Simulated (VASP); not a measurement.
Input of a VASP 6.6.1 run:

INCAR

```
SYSTEM = Cd15S16
PREC = Accurate
ENCUT = 400
EDIFF = 1E-6
ISMEAR = -1
SIGMA = 0.01
LREAL = Auto
LASPH = .True.
NELM = 120
ALGO = Normal
ISIF = 2
LWAVE = .False.
LCHARG = .True.
GGA = PE
LELF = .True.
LVHAR = .True.
NBANDS = 159
NELECT = 278.0
GGA_COMPAT = .False.
```

The input KPOINTS:

```
Automatic mesh
0
Gamma
  1 1 1
  0 0 0
```

Contents of POSCAR:

```
Cd15S16
1.0
    8.3277842500     -0.0000000600      0.0000000000
   -4.1638920700      7.2120727400      0.0000000000
    0.0000000000      0.0000000000     13.5350132800
Cd S
15 16
Direct
    0.3201239736      0.1546481933      0.2467638510
    0.1696899225      0.3333407880      0.0064521547
    0.3208547201      0.1627748446      0.7566348690
    0.6190275017      0.3605483653      0.5011955925
    0.3310485770      0.6602892388      0.2759900506
    0.1599685997      0.8161330621      0.0043723636
    0.3291620640      0.6474768334      0.7425765895
    0.1484356398      0.8027496696      0.5012413257
    0.8242470085      0.1749990738      0.2757829581
    0.6749132056      0.3393898160      0.0007340961
    0.8552924112      0.1910882074      0.7351731243
    0.8196224067      0.6687922076      0.2548341792
    0.6670424763      0.8511812431      0.0041881008
    0.8230770940      0.6747738445      0.7486181055
    0.6529375754      0.8908696946      0.4933611709
    0.3894839687      0.0863717056      0.4109907308
    0.1628698594      0.3288046440      0.1915837056
    0.3321253344      0.1553011264      0.9437849624
    0.1796287309      0.3270681115      0.6682184799
    0.3293382670      0.6320954023      0.4577544825
    0.1517167371      0.8063953622      0.1881722572
    0.3359748915      0.6626909063      0.9320356574
    0.1580891652      0.8227539049      0.6894491942
    0.8687413029      0.2204649217      0.4543588449
    0.6652618572      0.3393148029      0.1843399743
    0.8435118806      0.1812304309      0.9263387291
    0.6560638816      0.3411167813      0.6864065670
    0.8140712063      0.6910986936      0.4392254279
    0.6597794445      0.8485596666      0.1904084574
    0.8269292588      0.6759712811      0.9362906218
    0.6665799899      0.8502365771      0.6831692595
```

Potentials or basis: VASP PAW PBE potentials, release 64 (Cd, S).

Command:

```console
$ cat potpaw_PBE.64/Cd/POTCAR potpaw_PBE.64/S/POTCAR > POTCAR
$ mpirun -np 1 vasp_gam > vasp.out
```

**Question.** Estimate the largest force.

**Answer.** 0.647 eV/Å.

Forces on the atoms (eV/Å):
```
Cd  -0.035  0.020 -0.061
Cd  -0.015 -0.004  0.010
Cd  -0.060  0.006 -0.008
Cd   0.636 -0.095 -0.069
Cd  -0.034  0.045 -0.003
Cd   0.002  0.004 -0.038
Cd  -0.007 -0.013  0.002
Cd   0.066 -0.063  0.001
Cd  -0.024  0.019 -0.002
Cd  -0.014  0.008 -0.015
Cd   0.025 -0.019  0.046
Cd   0.001  0.008 -0.029
Cd  -0.008  0.003  0.023
Cd  -0.003  0.035  0.011
Cd  -0.083 -0.035  0.004
S   -0.019 -0.057 -0.068
S   -0.068  0.016  0.014
S   -0.008  0.015 -0.002
S   -0.049  0.011 -0.058
S   -0.055 -0.044  0.003
S   -0.014  0.023 -0.022
S    0.000  0.003  0.008
S    0.004  0.024  0.016
S   -0.207  0.073  0.095
S   -0.009  0.005  0.009
S   -0.014 -0.020  0.029
S    0.039 -0.018  0.092
S    0.013  0.049 -0.004
S   -0.016  0.016  0.023
S   -0.019  0.002 -0.003
S   -0.026 -0.016 -0.003
```

Caveat: the k points lie up to 0.87 Å⁻¹ apart, too coarse for converged energies, forces and pressures; the cell carries a net charge on a neutralising background, which shifts energy and pressure.

The PBE single point behind this (31 atoms in its input) took 2.3 min (wall time) on one MPI rank of Intel Xeon (Emerald Rapids). The host was shared with other jobs, which can slow a run.
